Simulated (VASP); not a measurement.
# B6P6H (a cell with a defect) in VASP: further runs

The runs below take B6P6H (a cell with a defect) through single point, with PBE.

Everything below comes from runs of VASP 6.6.1. Logs are shortened: lines on timing, memory, paths and dates and some standing lists are left out, and cuts for length are marked.

### 1 The cell of the first run

The cell holds a defect, 13 atoms: a = 5.306 Å, b = 5.542 Å, c = 5.542 Å, α = 120.00°, β = 90.00°, γ = 90.00°.

### 2 Single point, PBE

File INCAR:

```
PREC = Accurate
ENCUT = 420
EDIFF = 1E-6
ISMEAR = 0
SIGMA = 0.05
LREAL = False
LASPH = True
NELM = 120
ALGO = Normal
ISIF = 2
LWAVE = False
LCHARG = False
GGA = PE
NELECT = 48.0
NBANDS = 36
GGA_COMPAT = False
```

File KPOINTS:

```
Automatic mesh
0
Gamma
  4 6 6
```

File POSCAR:

```
B6P6H
1.0
    0.0000000000      0.0000000000     -5.3056159552
    4.7996152817      2.7710591750      0.0000000000
    0.0000000001     -5.5421183499      0.0000000000
B P H
6 6 1
Direct
    0.4996208853      0.6666666667      0.6666666667
    0.4996208853      0.3333333333      1.0000000000
    0.4996208853      1.0000000000      0.3333333333
    0.9996208853      0.3333333333      0.3333333333
    0.9996208853      1.0000000000      0.6666666667
    0.9996208853      0.6666666667      0.0000000000
    0.1253791147      0.6666666667      0.6666666667
    0.1253791147      0.3333333333      1.0000000000
    0.1253791147      1.0000000000      0.3333333333
    0.6253791147      0.3333333333      0.3333333333
    0.6253791147      1.0000000000      0.6666666667
    0.6253791147      0.6666666667      0.0000000000
    1.1662875520      1.0277777778      0.7222222222
```

Potentials or basis: VASP PAW PBE potentials, release 64 (B, P, H).

Launch:

```console
$ cat potpaw_PBE.64/B/POTCAR potpaw_PBE.64/P/POTCAR potpaw_PBE.64/H/POTCAR > POTCAR
$ mpirun -np 1 vasp_std > vasp.out
```

OUTCAR:

```text
PREC = Accurate
   ENCUT = 420
   EDIFF = 1E-6
   ISMEAR = 0
   LREAL = False
   LASPH = True
   NELM = 120
   ISIF = 2
   GGA = PE
   NELECT = 48.0

 ion  position               nearest neighbor table
   1  0.500  0.667  0.667-  11 1.96  12 1.96  10 1.96   7 1.99
   2  0.500  0.333  0.000-  11 1.96  10 1.96  12 1.96   8 1.99
   3  0.500  0.000  0.333-  10 1.96  12 1.96  11 1.96   9 1.99
   4  1.000  0.333  0.333-   9 1.96   8 1.96   7 1.96  10 1.99
   5  1.000  0.000  0.667-  13 0.92   7 1.96   8 1.96   9 1.96  11 1.99
   6  1.000  0.667  0.000-   9 1.96   7 1.96   8 1.96  12 1.99
   7  0.125  0.667  0.667-  13 1.88   5 1.96   6 1.96   4 1.96   1 1.99
   8  0.125  0.333  0.000-  13 1.64   5 1.96   4 1.96   6 1.96   2 1.99
   9  0.125  0.000  0.333-   4 1.96   6 1.96   5 1.96   3 1.99
  10  0.625  0.333  0.333-   3 1.96   2 1.96   1 1.96   4 1.99
  11  0.625  0.000  0.667-   1 1.96   2 1.96   3 1.96   5 1.99
  12  0.625  0.667  0.000-   3 1.96   1 1.96   2 1.96   6 1.99
  13  0.166  0.028  0.722-   5 0.92   8 1.64   7 1.88

  LATTYP: Found a hexagonal cell.
 ALAT       =     5.5421183498
 C/A-ratio  =     0.9573263543

  Lattice vectors:

 A1 = (   4.7996152817,   2.7710591750,   0.0000000000)
 A2 = (   0.0000000001,  -5.5421183499,   0.0000000000)
 A3 = (   0.0000000000,   0.0000000000,  -5.3056159552)

Analysis of symmetry for initial positions (statically):
=====================================================================
 Subroutine PRICEL returns:
 Original cell was already a primitive cell.

 Routine SETGRP: Setting up the symmetry group for a
 hexagonal supercell.

 Subroutine GETGRP returns: Found  1 space group operations
 (whereof  1 operations were pure point group operations)
 out of a pool of 24 trial point group operations.

The static configuration has the point symmetry C_1 .

Analysis of symmetry for dynamics (positions and initial velocities):
=====================================================================
 Subroutine PRICEL returns:
 Original cell was already a primitive cell.

 Routine SETGRP: Setting up the symmetry group for a
 hexagonal supercell.

 Subroutine GETGRP returns: Found  1 space group operations
 (whereof  1 operations were pure point group operations)
 out of a pool of 24 trial point group operations.

The dynamic configuration has the point symmetry C_1 .

 Subroutine INISYM returns: Found  1 space group operations
 (whereof  1 operations are pure point group operations),
[... 130 lines left out ...]
   NUPDOWN=      -1.0000    fix difference up-down
   EMIN   =  10.00;   EMAX   =-10.00  energy-range for DOS
   EFERMI =   0.00;   METHOD = LEGACY
   ISMEAR =     0;   SIGMA  =   0.05  broadening in eV -4-tet -1-fermi 0-gaus
   EFERMI_NEDOS =   21; number of points for ismear=-14 and -15
   IALGO  =     38    algorithm
   IMIX   =      4    mixing-type and parameters
     AMIX     =   0.40;   BMIX     =  1.00
     AMIX_MAG =   1.60;   BMIX_MAG =  1.00
  volume/ion in A,a.u.               =      10.86        73.26
  Fermi-wavevector in a.u.,A,eV,Ry     =   1.142745  2.159474 17.767379  1.305866
  Thomas-Fermi vector in A             =   2.279442
   LORBIT       =      0    0 simple, 1 ext, 2 COOP (PROOUT), +10 PAW based schemes
   GGA     = PE    functional components
   LHFCALC =     F    Hartree Fock is set to
   AEXX    =    0.0000 exact exchange contribution
   IVDW    =     0    specifies the selected vdW correction
   LEPSILON=     F    determine dielectric tensor
   LRPA    =     F    only Hartree local field effects (RPA)
 non-spin polarized calculation
 Gauss-broadening in eV      SIGMA  =   0.05
  energy-cutoff  :      420.00
  volume of cell :      141.13
 maximum number of plane-waves:      2790
   NGX = 17   NGY = 19   NGZ = 19

 number of electron      48.0000000 magnetization

 Free energy of the ion-electron system (eV)
  ---------------------------------------------------
  ext. energy  EPLUGINS =         0.00000000
  ---------------------------------------------------
  free energy    TOTEN  =       -84.28486124 eV

  energy without entropy =      -84.28438948  energy(sigma->0) =      -84.28462536

 E-fermi :   7.7246     XC(G=0): -10.8492

 val. band max:        7.7118439539   @ k =   0.0000   0.0000   0.0000
 cond. band min:       7.7569742028   @ k =   0.2500  -0.3333  -0.3333
 fundamental gap:      0.0451302489
 Fermi energy:         7.7245775617

 k-point     1 :       0.0000    0.0000    0.0000
  band No.  band energies     occupation
      1      -8.6936      2.00000
      2      -5.7716      2.00000
      3      -4.1969      2.00000
      4      -3.9646      2.00000
      5      -3.7743      2.00000
      6      -3.3999      2.00000
[... 925 lines left out ...]
     35      12.9273      0.00000
     36      13.0152      0.00000

 [... further k-points ...]

------------------------ aborting loop because EDIFF is reached ----------------------------------------

  FORCE on cell =-STRESS in cart. coord.  units (eV):
  Direction    XX          YY          ZZ          XY          YZ          ZX
  --------------------------------------------------------------------------------------
  -------------------------------------------------------------------------------------
  Total       -7.3616708     -8.0782500     -0.1005839     -0.7454788      2.9108283     -1.7435382
  in kB      -83.5735675    -91.7085522     -1.1418819     -8.4630677     33.0452574    -19.7935653
  external PRESSURE =     -58.8080005 kB  Pullay stress =       0.0000000 kB

 VOLUME and BASIS-vectors are now :
 -----------------------------------------------------------------------------
  energy-cutoff  :      420.00
  volume of cell :      141.13
      direct lattice vectors                 reciprocal lattice vectors
     0.000000000  0.000000000 -5.305615955     0.000000000  0.000000000 -0.188479530
     4.799615282  2.771059175  0.000000000     0.208350033  0.000000000  0.000000000
     0.000000000 -5.542118350  0.000000000     0.104175016 -0.180436421  0.000000000

 POSITION                                       TOTAL-FORCE (eV/Angst)
 -----------------------------------------------------------------------------------
      3.19974     -1.84737     -2.65080         0.034355      0.009073     -0.341451
      1.59987      0.92369     -2.65080        -0.060311      0.029362     -0.328733
      0.00000     -1.84737     -2.65080         0.005194      0.013461     -0.392617
      1.59987     -0.92369     -5.30360        -0.219700      0.138130      0.435035
      0.00000     -3.69475     -5.30360        -2.444494      4.073503     13.302610
      3.19974      1.84737     -5.30360        -0.042057      0.248612      0.444176
      3.19974     -1.84737     -0.66521        -1.177972     -0.310078     -0.260617
      1.59987      0.92369     -0.66521         2.074660     -0.950928     -0.305237
      0.00000     -1.84737     -0.66521        -0.114347      0.529551     -0.251171
      1.59987     -0.92369     -3.31802        -0.002451     -0.028260      0.209145
      0.00000     -3.69475     -3.31802         0.121874     -0.227243      0.240006
      3.19974      1.84737     -3.31802         0.027576     -0.000857      0.209442
      0.13332     -3.92567     -0.88226         1.797673     -3.524326    -12.960588
 -----------------------------------------------------------------------------------
    total drift:                                0.000015      0.000064      0.000407

  FREE ENERGIE OF THE ION-ELECTRON SYSTEM (eV)
  ---------------------------------------------------
  free  energy   TOTEN  =       -84.2848612372 eV

  energy  without entropy=      -84.2843894806  energy(sigma->0) =      -84.28462536
```

OSZICAR:

```text
N       E                     dE             d eps       ncg     rms          rms(c)
DAV:   1     0.109869982167E+03    0.10987E+03   -0.18602E+04  5472   0.100E+03
DAV:   2    -0.798115318451E+02   -0.18968E+03   -0.17796E+03  7084   0.189E+02
DAV:   3    -0.889610729727E+02   -0.91495E+01   -0.90460E+01  7144   0.402E+01
DAV:   4    -0.890870019632E+02   -0.12593E+00   -0.12548E+00  6960   0.542E+00
DAV:   5    -0.890899319468E+02   -0.29300E-02   -0.29256E-02  7004   0.718E-01    0.186E+01
DAV:   6    -0.849092160310E+02    0.41807E+01   -0.73239E+00  6084   0.109E+01    0.103E+01
DAV:   7    -0.843298982311E+02    0.57932E+00   -0.25005E+00  6692   0.624E+00    0.282E+00
DAV:   8    -0.842837061179E+02    0.46192E-01   -0.20316E-01  6652   0.203E+00    0.107E+00
DAV:   9    -0.842838789495E+02   -0.17283E-03   -0.20182E-02  6820   0.641E-01    0.394E-01
DAV:  10    -0.842846696570E+02   -0.79071E-03   -0.16674E-03  6732   0.192E-01    0.149E-01
DAV:  11    -0.842848306998E+02   -0.16104E-03   -0.28340E-04  6512   0.830E-02    0.305E-02
DAV:  12    -0.842848502173E+02   -0.19517E-04   -0.39374E-05  6992   0.296E-02    0.165E-02
DAV:  13    -0.842848606862E+02   -0.10469E-04   -0.13810E-05  6148   0.182E-02    0.334E-03
DAV:  14    -0.842848612372E+02   -0.55095E-06   -0.10589E-06  5312   0.515E-03
   1 F= -.84284861E+02 E0= -.84284625E+02  d E =-.471757E-03
```

It took 3.4 min on 1 thread of Oxide Virtual Turin-like, shared host; peak memory 0.32 GiB.

Results:

```yaml
Free_energy: -84.2849 eV
Largest_force: 14.125 eV/Å
```

Forces in eV/Å, atoms in the order of the input:
```
B     0.034   0.009  -0.341
B    -0.060   0.029  -0.329
B     0.005   0.013  -0.393
B    -0.220   0.138   0.435
B    -2.444   4.074  13.303
B    -0.042   0.249   0.444
P    -1.178  -0.310  -0.261
P     2.075  -0.951  -0.305
P    -0.114   0.530  -0.251
P    -0.002  -0.028   0.209
P     0.122  -0.227   0.240
P     0.028  -0.001   0.209
H     1.798  -3.524 -12.961
```

Caveat: the cell carries a net charge on a neutralising background, which shifts energy and pressure; the cell is charged against a uniform background, so pressure and absolute levels hang on convention.

### 3 Single point, PBE

File INCAR:

```
PREC = Accurate ; ENCUT = 420
EDIFF = 1E-6 ; ISMEAR = 0
SIGMA = 0.05 ; LREAL = False
LASPH = True ; NELM = 120
ALGO = Normal ; ISIF = 2
LWAVE = False ; LCHARG = False
GGA = PE ; NBANDS = 36
NELECT = 48.0 ; GGA_COMPAT = False
```

KPOINTS is that of step 2.

Changes to POSCAR since step 2:

```diff
@@ -20,2 +20,2 @@
     0.6253791147      0.6666666667      0.0000000000
-    1.1662875520      1.0277777778      0.7222222222
+    1.8329542186      1.0833333333      0.8333333333
```

Potentials or basis: VASP PAW PBE potentials, release 64 (B, P, H).

Launch:

```console
$ cat potpaw_PBE.64/B/POTCAR potpaw_PBE.64/P/POTCAR potpaw_PBE.64/H/POTCAR > POTCAR
$ mpirun -np 1 vasp_std > vasp.out
```

OUTCAR:

```text
PREC = Accurate
   ENCUT = 420
   EDIFF = 1E-6
   ISMEAR = 0
   LREAL = False
   LASPH = True
   NELM = 120
   ISIF = 2
   GGA = PE
   NELECT = 48.0

 ion  position               nearest neighbor table
   1  0.500  0.667  0.667-  11 1.96  12 1.96  10 1.96   7 1.99
   2  0.500  0.333  0.000-  11 1.96  10 1.96  12 1.96   8 1.99
   3  0.500  0.000  0.333-  10 1.96  12 1.96  11 1.96   9 1.99
   4  1.000  0.333  0.333-   9 1.96   8 1.96   7 1.96  10 1.99
   5  1.000  0.000  0.667-  13 1.19   7 1.96   8 1.96   9 1.96  11 1.99
   6  1.000  0.667  0.000-   9 1.96   7 1.96   8 1.96  12 1.99
   7  0.125  0.667  0.667-   5 1.96   6 1.96   4 1.96   1 1.99
   8  0.125  0.333  0.000-   5 1.96   4 1.96   6 1.96   2 1.99
   9  0.125  0.000  0.333-   4 1.96   6 1.96   5 1.96   3 1.99
  10  0.625  0.333  0.333-   3 1.96   2 1.96   1 1.96   4 1.99
  11  0.625  0.000  0.667-  13 1.36   1 1.96   2 1.96   3 1.96   5 1.99
  12  0.625  0.667  0.000-   3 1.96   1 1.96   2 1.96   6 1.99
  13  0.833  0.083  0.833-   5 1.19  11 1.36

  LATTYP: Found a hexagonal cell.
 ALAT       =     5.5421183498
 C/A-ratio  =     0.9573263543

  Lattice vectors:

 A1 = (   4.7996152817,   2.7710591750,   0.0000000000)
 A2 = (   0.0000000001,  -5.5421183499,   0.0000000000)
 A3 = (   0.0000000000,   0.0000000000,  -5.3056159552)

Analysis of symmetry for initial positions (statically):
=====================================================================
 Subroutine PRICEL returns:
 Original cell was already a primitive cell.

 Routine SETGRP: Setting up the symmetry group for a
 hexagonal supercell.

 Subroutine GETGRP returns: Found  1 space group operations
 (whereof  1 operations were pure point group operations)
 out of a pool of 24 trial point group operations.

The static configuration has the point symmetry C_1 .
[... 162 lines left out ...]
   AEXX    =    0.0000 exact exchange contribution
   IVDW    =     0    specifies the selected vdW correction
   LEPSILON=     F    determine dielectric tensor
   LRPA    =     F    only Hartree local field effects (RPA)
 non-spin polarized calculation
 Gauss-broadening in eV      SIGMA  =   0.05
  energy-cutoff  :      420.00
  volume of cell :      141.13
 maximum number of plane-waves:      2790
   NGX = 17   NGY = 19   NGZ = 19

 number of electron      47.9999999 magnetization

 Free energy of the ion-electron system (eV)
  ---------------------------------------------------
  ext. energy  EPLUGINS =         0.00000000
  ---------------------------------------------------
  free energy    TOTEN  =       -85.78273897 eV

  energy without entropy =      -85.78273896  energy(sigma->0) =      -85.78273896

 E-fermi :   7.9216     XC(G=0): -10.8581

 val. band max:        7.7585193961   @ k =   0.0000   0.0000   0.0000
 cond. band min:       8.0847193255   @ k =   0.0000   0.0000   0.0000
 fundamental gap:      0.3261999293
 Fermi energy:         7.9216160282

 k-point     1 :       0.0000    0.0000    0.0000
  band No.  band energies     occupation
      1      -8.6987      2.00000
      2      -5.7748      2.00000
      3      -4.7150      2.00000
      4      -3.7480      2.00000
      5      -3.5996      2.00000
      6      -3.4499      2.00000
[... 925 lines left out ...]
     35      12.9540      0.00000
     36      13.0632      0.00000

 [... further k-points ...]

------------------------ aborting loop because EDIFF is reached ----------------------------------------

  FORCE on cell =-STRESS in cart. coord.  units (eV):
  Direction    XX          YY          ZZ          XY          YZ          ZX
  --------------------------------------------------------------------------------------
  -------------------------------------------------------------------------------------
  Total       -8.8624433     -8.0237537     -3.6074031     -1.0081812      1.7086711     -1.1399184
  in kB     -100.6111284    -91.0898818    -40.9531416    -11.4454043     19.3977354    -12.9409547
  external PRESSURE =     -77.5513840 kB  Pullay stress =       0.0000000 kB

 VOLUME and BASIS-vectors are now :
 -----------------------------------------------------------------------------
  energy-cutoff  :      420.00
  volume of cell :      141.13
      direct lattice vectors                 reciprocal lattice vectors
     0.000000000  0.000000000 -5.305615955     0.000000000  0.000000000 -0.188479530
     4.799615282  2.771059175  0.000000000     0.208350033  0.000000000  0.000000000
     0.000000000 -5.542118350  0.000000000     0.104175016 -0.180436421  0.000000000

 POSITION                                       TOTAL-FORCE (eV/Angst)
 -----------------------------------------------------------------------------------
      3.19974     -1.84737     -2.65080         0.025795     -0.062275     -0.215893
      1.59987      0.92369     -2.65080         0.165589     -0.088964      0.103330
      0.00000     -1.84737     -2.65080         0.155991      0.262657     -0.368781
      1.59987     -0.92369     -5.30360        -0.046958     -0.014290     -0.049640
      0.00000     -3.69475     -5.30360        -1.092208      0.892631     -2.957708
      3.19974      1.84737     -5.30360        -0.102160     -0.026655      0.006934
      3.19974     -1.84737     -0.66521        -0.151888     -0.059946     -0.115989
      1.59987      0.92369     -0.66521         0.813701     -0.323369     -0.944979
      0.00000     -1.84737     -0.66521         0.192977      0.143936      0.292775
      1.59987     -0.92369     -3.31802         0.053052     -0.099457      0.168308
      0.00000     -3.69475     -3.31802        -1.653929      1.832256      5.397699
      3.19974      1.84737     -3.31802        -0.056636      0.021871      0.127936
      0.39997     -4.38751     -4.41934         1.696675     -2.478395     -1.443994
 -----------------------------------------------------------------------------------
    total drift:                               -0.000079      0.000113      0.000029

  FREE ENERGIE OF THE ION-ELECTRON SYSTEM (eV)
  ---------------------------------------------------
  free  energy   TOTEN  =       -85.7827389691 eV

  energy  without entropy=      -85.7827389597  energy(sigma->0) =      -85.78273896
```

OSZICAR:

```text
N       E                     dE             d eps       ncg     rms          rms(c)
DAV:   1     0.108081176940E+03    0.10808E+03   -0.18573E+04  5472   0.100E+03
DAV:   2    -0.803203602707E+02   -0.18840E+03   -0.17635E+03  7032   0.188E+02
DAV:   3    -0.894764048711E+02   -0.91560E+01   -0.90490E+01  7112   0.400E+01
DAV:   4    -0.896042091160E+02   -0.12780E+00   -0.12728E+00  7104   0.541E+00
DAV:   5    -0.896071225976E+02   -0.29135E-02   -0.29099E-02  6880   0.721E-01    0.184E+01
DAV:   6    -0.863631129778E+02    0.32440E+01   -0.58117E+00  6128   0.895E+00    0.102E+01
DAV:   7    -0.858174969549E+02    0.54562E+00   -0.15405E+00  6992   0.472E+00    0.277E+00
DAV:   8    -0.857796906108E+02    0.37806E-01   -0.14026E-01  6708   0.164E+00    0.767E-01
DAV:   9    -0.857821593684E+02   -0.24688E-02   -0.10067E-02  6872   0.445E-01    0.230E-01
DAV:  10    -0.857825540353E+02   -0.39467E-03   -0.75975E-04  6672   0.124E-01    0.762E-02
DAV:  11    -0.857827188859E+02   -0.16485E-03   -0.15656E-04  6460   0.614E-02    0.257E-02
DAV:  12    -0.857827343281E+02   -0.15442E-04   -0.11297E-05  6908   0.171E-02    0.112E-02
DAV:  13    -0.857827387635E+02   -0.44354E-05   -0.58008E-06  6208   0.114E-02    0.269E-03
DAV:  14    -0.857827389691E+02   -0.20555E-06   -0.21404E-07  3876   0.254E-03
   1 F= -.85782739E+02 E0= -.85782739E+02  d E =-.937328E-08
```

Wall time 3.1 min (1 thread of Oxide Virtual Turin-like, shared host); peak memory 0.32 GiB.

Results:

| Quantity | Value |
| --- | --- |
| Free energy | -85.7827 eV |
| Largest force | 5.935 eV/Å |

Forces in eV/Å, atoms in the order of the input:
```
B    0.026 -0.062 -0.216
B    0.166 -0.089  0.103
B    0.156  0.263 -0.369
B   -0.047 -0.014 -0.050
B   -1.092  0.893 -2.958
B   -0.102 -0.027  0.007
P   -0.152 -0.060 -0.116
P    0.814 -0.323 -0.945
P    0.193  0.144  0.293
P    0.053 -0.099  0.168
P   -1.654  1.832  5.398
P   -0.057  0.022  0.128
H    1.697 -2.478 -1.444
```

Caveat: the cell carries a net charge on a neutralising background, which shifts energy and pressure; the cell is charged against a uniform background, so pressure and absolute levels hang on convention.

(Part 1 of 2 ends here.)
